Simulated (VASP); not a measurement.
Crystal: MgB2.

```xyz
6
Lattice="0.0081 2.8335 0.0048 -1.4106 -1.4141 3.8778 5.6790 0.0162 0.0191" Properties=species:S:1:pos:R:3 pbc="T T T"
Mg    2.8411    2.7881   -0.0636
Mg   -0.1355    0.0071    0.1193
B     0.0471    1.3477    1.9325
B     2.9054    1.6329    1.7068
B     1.4225   -0.0640    2.0874
B     4.3200    0.0009    2.0353
```

```yaml
Program: VASP 6.6.1
Task: relaxation of cell and atoms
Functional: PBE
Potentials_or_basis: VASP PAW PBE potentials, release 64 (Mg_sv, B)
Cutoff: 840 eV
k_mesh: 8 × 8 × 4
Occupations: gaussian, width 0.1 eV
Spin: no spin polarisation
```

At the start: pressure 5.9 GPa; volume 10.42 Å³/atom.

Q: How do energy, volume and symmetry change on relaxing?

A: Over 52 steps the energy falls by 865.3 meV/atom and the volume is 10.23 Å³/atom (-1.8 %); space group P1 (No. 1, to 0.1 Å) before, C2/m (No. 12, to 0.1 Å).

Step by step:
| step | energy change (eV) | largest force (eV/Å) | pressure (GPa) | volume (Å³) |
| --- | --- | --- | --- | --- |
| 1 | 0.0000 | 2.6959 | 5.86 | 62.51 |
| 3 | -0.9027 | 2.2848 | -7.04 | 69.14 |
| 5 | -2.1239 | 2.2342 | 6.72 | 63.62 |
| 7 | -2.9681 | 2.2294 | 1.03 | 66.71 |
| 9 | -3.5218 | 1.7591 | -0.74 | 69.05 |
| 11 | -3.8119 | 1.3782 | 0.69 | 69.25 |
| 13 | -3.9701 | 0.7804 | -0.33 | 70.13 |
| 15 | -4.0627 | 1.3686 | -0.59 | 70.24 |
| 17 | -4.2013 | 0.6831 | -0.23 | 69.87 |
| 19 | -4.2485 | 0.5985 | -0.22 | 69.72 |
| 21 | -4.3038 | 2.8512 | 0.61 | 68.57 |
| 23 | -4.3807 | 1.6602 | -0.18 | 69.09 |
| 25 | -4.5249 | 1.5968 | -1.42 | 68.66 |
| 27 | -4.5531 | 1.6897 | -2.06 | 68.32 |
| 29 | -4.7462 | 1.0493 | -1.26 | 66.89 |
| 31 | -4.7787 | 1.0678 | -0.27 | 65.92 |
| 33 | -4.9460 | 2.0020 | -1.85 | 64.27 |
| 35 | -5.0717 | 1.0260 | -2.31 | 62.59 |
| 37 | -5.1146 | 0.6816 | -1.60 | 62.11 |
| 39 | -5.1692 | 0.3459 | 0.30 | 61.45 |
| 41 | -5.1852 | 0.1622 | 0.04 | 61.50 |
| 43 | -5.1898 | 0.0846 | -0.27 | 61.51 |
| 45 | -5.1913 | 0.0379 | 0.04 | 61.35 |
| 47 | -5.1916 | 0.0281 | 0.02 | 61.35 |
| 49 | -5.1918 | 0.0160 | 0.02 | 61.36 |
| 51 | -5.1918 | 0.0194 | 0.01 | 61.37 |
| 52 | -5.1919 | 0.0121 | 0.00 | 61.38 |

Final structure:
```
Mg B
1.0
    -0.34452    3.02194   -0.76670
    -0.85399   -2.27688    4.08774
     5.70238   -0.72518    0.70913
Mg B
2 4
Direct
  0.12348 0.08247 0.49822
  0.21003 0.91785 0.00157
  0.35619 0.47747 0.16973
  0.20736 0.60072 0.63850
  0.97672 0.52223 0.33040
  0.12621 0.39927 0.86157
```

Run time: the PBE cell relaxation behind this (6 atoms in its input) needed 91 min of wall time on one MPI rank of Intel Xeon 6975P-C (Granite Rapids). Command: `mpirun -np 1 vasp_std > vasp.out`. The host was shared with other jobs.
